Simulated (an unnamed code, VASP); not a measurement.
TePt in VASP and in the unnamed code

File POSCAR:

```
TePt
1.0
    4.6503629870      0.0000000000      0.0000000000
   -2.3251814935      4.0273324836      0.0000000000
    0.0000000000      0.0000000000      5.4460000000
Te Pt
2 2
Direct
    0.3333333333      0.6666666667      0.2500000000
    0.6666666667      0.3333333333      0.7500000000
    0.0000000000      0.0000000000      0.0000000000
    0.0000000000      0.0000000000      0.5000000000
```

The input INCAR.step1:

```
  PREC = Accurate
  ENCUT = 520
  ISMEAR = 0
  SIGMA = 0.15
  LREAL = False
  LASPH = True
  NELM = 80
  NBANDS = 24
  GGA = PE
  ALGO = Normal
  EDIFF = 1E-4
  LWAVE = True
  LCHARG = False
```

INCAR.step2

```
  PREC = Accurate
  ENCUT = 520
  EDIFF = 1E-7
  ISMEAR = 0
  SIGMA = 0.15
  LREAL = False
  LASPH = True
  NELM = 80
  ALGO = Normal
  ISIF = 2
  LWAVE = False
  LCHARG = True
  METAGGA = R2SCAN
  LMIXTAU = True
  LELF = True
  LVHAR = True
  NBANDS = 24
  ISTART = 1
```

File KPOINTS:

```
Automatic mesh
0
Gamma
  12 12 10
```

Input for the unnamed code:

```yaml
crystal:
  lattice:
    - [4.650362987, 0.0, 0.0]
    - [-2.3251814935, 4.0273324836, 0.0]
    - [0.0, 0.0, 5.446]
  atoms:
    - { symbol: Te, position: [0.3333333333, 0.6666666667, 0.25] }
    - { symbol: Te, position: [0.6666666667, 0.3333333333, 0.75] }
    - { symbol: Pt, position: [0.0, 0.0, 0.0] }
    - { symbol: Pt, position: [0.0, 0.0, 0.5] }
basis:
  ecutwfc: 500
kpoints:
  mp_grid: { grid: [12, 12, 10] }
hamiltonian:
  xc: r2scan
scf:
  occupations: { method: gaussian, width: 0.15 }
output:
  forces: true
  stress: true
  eigenvalues: true
```

Change from the starting cell: strain +0.1312 x Voigt [1, 1, 0, 0, 0, 0], atoms carried along.

Alike in both runs: task single point; functional r2SCAN; k mesh 12 × 12 × 10; occupations gaussian, width 0.15 eV; no spin polarisation.

|  | VASP | unnamed code |
| --- | --- | --- |
| version | VASP 6.6.1 | unnamed code |
| potentials or method | VASP PAW PBE potentials, release 64 (Te, Pt) | scalar-relativistic, plane waves, PAW |
| plane-wave cutoff (eV) | 520 | 500 |
| valence electrons in the cell | 32 | 68 |

```csv
,VASP,unnamed code,unnamed code less VASP
gap on the k mesh at the Fermi level (eV),none,none,-
pressure (GPa),-12.0,-12.0,+0.04
"traceless stress, the component that is largest in VASP (GPa)",6.97,6.90,-0.071
```

VASP's potentials were made for PBE, not for r2SCAN. A gap of «none» marks a metal or a gap that the smearing closes. VASP's potentials hold 32 valence electrons a cell and the unnamed code's 68, so a difference there can come from the potentials and not from the codes.

Neither program's run includes spin-orbit coupling.

How long it took:

- unnamed code: 55 s of wall time on 1 thread of an Arm Neoverse V1, started by `dft run input.yaml --threads 1 --pin off --max-ram 2560MiB --backend cpu --events-out ev --progress --plain --runs-dir out`.

Each run was timed once on a host shared with other jobs, which can slow it. A run may also have computed things that aren't shown. The unnamed code was a development build. These times show the scale of the cost.
